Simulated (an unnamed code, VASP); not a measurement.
## PtSe2: VASP beside the unnamed code

Contents of INCAR:

```
SYSTEM = PtSe2
ALGO = Normal
DIPOL = 0.5 0.5 0.423
EDIFF = 1E-6
ENCUT = 400
GGA = PE
GGA_COMPAT = .False.
IDIPOL = 3
ISIF = 2
ISMEAR = 0
IVDW = 12
LASPH = .True.
LCHARG = .True.
LDIPOL = .True.
LELF = .True.
LREAL = .False.
LVACPOTAV = .True.
LVHAR = .True.
LWAVE = .False.
NBANDS = 43
NELM = 120
NELMDL = -8
PREC = Accurate
SIGMA = 0.04
```

Contents of KPOINTS:

```
k-points
0
Gamma
  6 6 1
  0 0 0
```

The input POSCAR:

```
PtSe2
1.0
    5.5571019722      3.2083943196      0.0000000000
   -5.5571019722      3.2083943196      0.0000000000
    0.0000000000      0.0000000000     20.8200000000
Se Pt
6 3
Direct
    0.3333330000      0.3333330000      0.3589272735
    0.6689143663      1.0077930098      0.3589303551
   -0.0055111337      0.6688808200      0.3589375138
    0.3306229524      0.9973313780      0.4860776704
    0.6612734699      0.6716259748      0.4860935783
    0.0048504380      0.3410253802      0.4860936784
   -0.0011032351      0.0033314747      0.4232020498
    0.3322436875      0.6699960573      0.4208988696
    0.6656032466      0.3366633292      0.4238108858
```

Input for the unnamed code:

```yaml
crystal:
  lattice:
    - [5.5571019722, 3.2083943196, 0.0]
    - [-5.5571019722, 3.2083943196, 0.0]
    - [0.0, 0.0, 20.82]
  atoms:
    - { symbol: Se, position: [0.333333, 0.333333, 0.3589272735] }
    - { symbol: Se, position: [0.6689143663, 1.0077930098, 0.3589303551] }
    - { symbol: Se, position: [-0.0055111337, 0.66888082, 0.3589375138] }
    - { symbol: Pt, position: [-0.0011032351, 0.0033314747, 0.4232020498] }
    - { symbol: Pt, position: [0.3322436875, 0.6699960573, 0.4208988696] }
    - { symbol: Pt, position: [0.6656032466, 0.3366633292, 0.4238108858] }
    - { symbol: Se, position: [0.3306229524, 0.997331378, 0.4860776704] }
    - { symbol: Se, position: [0.6612734699, 0.6716259748, 0.4860935783] }
    - { symbol: Se, position: [0.004850438, 0.3410253802, 0.4860936784] }
basis:
  ecutwfc: 420
kpoints:
  mp_grid: { grid: [6, 6, 1] }
hamiltonian:
  xc: pbe
  dispersion: d3bj
  pseudopotentials: { kind: paw, paw: { folder: soft_1 } }
scf:
  occupations: { method: gaussian, width: 0.04 }
  n_extra_bands: 9
  max_iter: 160
output:
  forces: true
  eigenvalues: true
  write_density: true
  write_potential: true
  elf: true
  volumetric_format: npy
efield:
  axis: 3
  dipole_correction: true
```

Alike in both runs: task single point; functional PBE; dispersion D3(BJ); k mesh 6 × 6 × 1; occupations gaussian, width 0.04 eV; no spin polarisation.

```csv
,VASP,unnamed code
version,VASP 6.6.1,unnamed code
potentials or method,"VASP PAW PBE potentials, release 64 (Se, Pt)","scalar-relativistic, plane waves, PAW"
plane-wave cutoff (eV),400,420
valence electrons in the cell,66,150
```

|  | VASP | unnamed code | unnamed code less VASP |
| --- | --- | --- | --- |
| gap on the k mesh at the Fermi level (eV) | 1.43 | 1.44 | +0.009 |
| least direct gap on the mesh (eV) | 1.53 | 1.53 | +0.007 |
| rms of the force components (eV/Å) | 0.055 | 0.055 | -0.0001 |

VASP's potentials hold 66 valence electrons a cell and the unnamed code's 150, so a difference there can come from the potentials and not from the codes. The unnamed code's warnings: xc potential rough in thin density.

Spin-orbit coupling is off throughout.

Run times:

- unnamed code: 30 s of wall time on 4 threads of an Intel Xeon Platinum 8488C (Sapphire Rapids), started by `dft run input.yaml --threads 4 --pin off --max-ram 10240MiB --backend cpu --events-out ev --progress --plain --runs-dir out`.

Each time is that of a single run on a shared host, so it is rough. A run may also have computed things that aren't shown. The unnamed code was a development build. These times show the scale of the cost.
